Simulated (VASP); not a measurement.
Input of a VASP 6.6.1 run:

The input INCAR:

```
SYSTEM = Nb
ALGO = Normal
EDIFF = 1E-7
ENCUT = 520
GGA = RE
ISIF = 2
ISMEAR = -1
LASPH = .TRUE.
LCHARG = .FALSE.
LREAL = .FALSE.
LWAVE = .FALSE.
NBANDS = 26
NELM = 100
PREC = Accurate
SIGMA = 0.1
```

KPOINTS

```
k-points
0
G
  9 9 13
  0 0 0
```

Contents of POSCAR:

```
Nb
1.0
    5.0309789911      0.0000000000      0.0000000000
   -2.5154894956      4.3569556122      0.0000000000
    0.0000000000      0.0000000000      2.7691472265
Nb
3
Direct
    1.0000000000      1.0000000000      0.0000000000
    0.3333333333      0.6666666667      0.5000000000
    0.6666666667      0.3333333333      0.5000000000
```

Potentials or basis: VASP PAW PBE potentials, release 64 (Nb_sv).

Run with:

```sh
$ cat potpaw_PBE.64/Nb_sv/POTCAR > POTCAR
$ mpirun -np 1 vasp_std > vasp.out
```

Task: Estimate the pressure.

Result: -10.7 GPa.

Task: What does it give for the band gap on the k mesh?

Result: Zero (an odd number of electrons rules out a gap without spin polarisation).

Stress tensor (GPa, compression positive):
```
-10.03   0.00   0.00
  0.00 -10.03   0.00
  0.00   0.00 -12.15
```

Caveat: the cell stands under tension; the PAW data sets were made with another functional, which shifts forces and pressure a little.

Time and hardware: the revPBE single point behind this (3 atoms in its input) took 68 s (wall time) on one MPI rank of Intel Xeon 6975P-C (Granite Rapids). The host was shared with other jobs.
